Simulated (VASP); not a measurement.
A run of VASP 6.6.1:

The input INCAR:

```
PREC     = Accurate       # precision mode
ENCUT    = 520            # plane-wave cutoff, eV
EDIFF    = 1E-6           # SCF threshold, eV
ISMEAR   = 0              # smearing method
SIGMA    = 0.02           # smearing width, eV
LREAL    = Auto         
LASPH    = T              # aspherical terms in the spheres
NELM     = 150            # most SCF steps
ALGO     = Normal         # electronic algorithm
ISIF     = 2              # what is computed and relaxed
LWAVE    = F              # write WAVECAR
LCHARG   = T              # write CHGCAR
ISPIN    = 2              # spin polarisation
MAGMOM   = 0 0 0 0 0 0 0 0 0 0 0 0 0 0 0 0 0 0 0 0 0 0 0 0 0 0 0 0 0 0 0 0 0 0 0 0 0 0 0 0 0 0 0 0 0 0 0 0 0 0 0 0 0 0 0 0 0 0 0 0 0 0 0 # initial moments
LORBIT   = 11             # projections on sites
GGA      = PE             # functional
IVDW     = 12             # dispersion correction
LELF     = T              # ELF
LVHAR    = T            
NBANDS   = 172            # bands
NELECT   = 259.0
```

File KPOINTS:

```
Automatic mesh
0
Gamma
  1 1 1
```

POSCAR

```
GaSi62
1.0
   10.8600000000      0.0000000000      0.0000000000
    0.0000000000     10.8600000000      0.0000000000
    0.0000000000      0.0000000000     10.8600000000
Si Ga
62 1
Direct
    0.4992969613     -0.0013834254      0.0021324125
    0.6250214549      0.1250776243      0.1251124309
    0.7514816759      0.2508011050      0.0021324125
    0.8761787293      0.3762906077      0.1255568140
    0.7514526703     -0.0013533149      0.2503273481
    0.8756218232      0.1236739411      0.3756655617
   -0.0049870166      0.0019102210     -0.0051694291
    0.1242892265      0.1239771639      0.1241045120
    0.2509513812      0.2512531308      0.0008547882
    0.3762156538      0.3738851750      0.1268192449
    0.4988477901      0.4991490792      0.0008551565
    0.6261238490      0.6258136280      0.1241030387
    0.7481915285      0.7550879374     -0.0051688766
    0.8742953959      0.8758065378      0.1222605893
    0.2514686004     -0.0006395948      0.2512875691
    0.3802595764      0.1232235727      0.3800746777
    0.5018443831      0.2482553407      0.2523653775
    0.6268753223      0.3698476059      0.3800685083
    0.7507416206      0.4986347145      0.2512836096
    0.8761792818      0.6243620626      0.3736269797
    0.5073116022     -0.0012005525      0.5071290055
    0.7513074586      0.2428058011      0.5071138122
    0.8756217311      0.3742531308      0.6262463168
    0.8688134438      0.1300351750      0.8686305709
   -0.0001625230      0.5015764273     -0.0003459484
    0.1252240331      0.6248752302      0.1250395948
    0.2485230203      0.7502618785     -0.0003440147
    0.3738085635      0.8739223757      0.1255581031
    0.0010397790      0.2512518416      0.2507675875
    0.1270015654      0.3738845304      0.3760342541
    0.2508280847      0.4992721915      0.2506470534
    0.3762159300      0.6231007366      0.3760330571
    0.4988489871      0.7490625230      0.2507679558
    0.6264279926      0.8744782689      0.3756661142
    0.0023135359     -0.0013824125      0.4991162983
    0.1252985267      0.1250781768      0.6248359116
    0.2525518416      0.2482567219      0.5016606814
    0.3802593002      0.3698421731      0.6266946593
    0.5018425414      0.4975496317      0.5016598527
    0.6250219153      0.6248015654      0.6248364641
    0.7514812155      0.7477853591      0.4991162983
    0.8688125230      0.8812872007      0.6198828729
    0.2505095764     -0.0013528545      0.7512726519
    0.3758493554      0.1236744936      0.8754397790
    0.5073160221      0.2427856354      0.7511160221
    0.6264277164      0.3742518416      0.8754403315
    0.7514527624      0.4995918969      0.7512732044
    0.8742959484      0.6276599448      0.8741117864
   -0.0001609576      0.7502616022      0.2483391344
    0.1257390424      0.8739218232      0.3736267035
    0.0010383057      0.4991500000      0.4986662983
    0.1242896869      0.6258125230      0.6259399632
    0.2509519337      0.7490640884      0.4986661142
    0.3758491713      0.8744788214      0.6262460405
    0.0023150092      0.2507985267      0.7512970534
    0.1257384899      0.3762895948      0.8759938306
    0.2514696133      0.4986302947      0.7505581952
    0.3738097606      0.6243610497      0.8759953039
    0.4992992634      0.7477827808      0.7512978821
    0.6200627993      0.8812830571      0.8686331492
   -0.0049849908      0.7550878453      0.7480072744
    0.1224428177      0.8758058011      0.8741132597
    0.7216534991      0.0284365562      0.7214830571
```

Potentials or basis: VASP PAW PBE potentials, release 64 (Si, Ga_d).

Launch:

```bash
$ cat potpaw_PBE.64/Si/POTCAR potpaw_PBE.64/Ga_d/POTCAR > POTCAR
$ mpirun -np 1 vasp_gam > vasp.out
```

Hardware: 1 thread of Oxide Virtual Turin-like Processor, on a shared host.

Q: How long does it take, and how much memory?

A: Run time: 21 min on 1 thread of Oxide Virtual Turin-like Processor, with other jobs on the host, peak memory 1.4 GiB. Counts: scf iterations 19, k points 1.
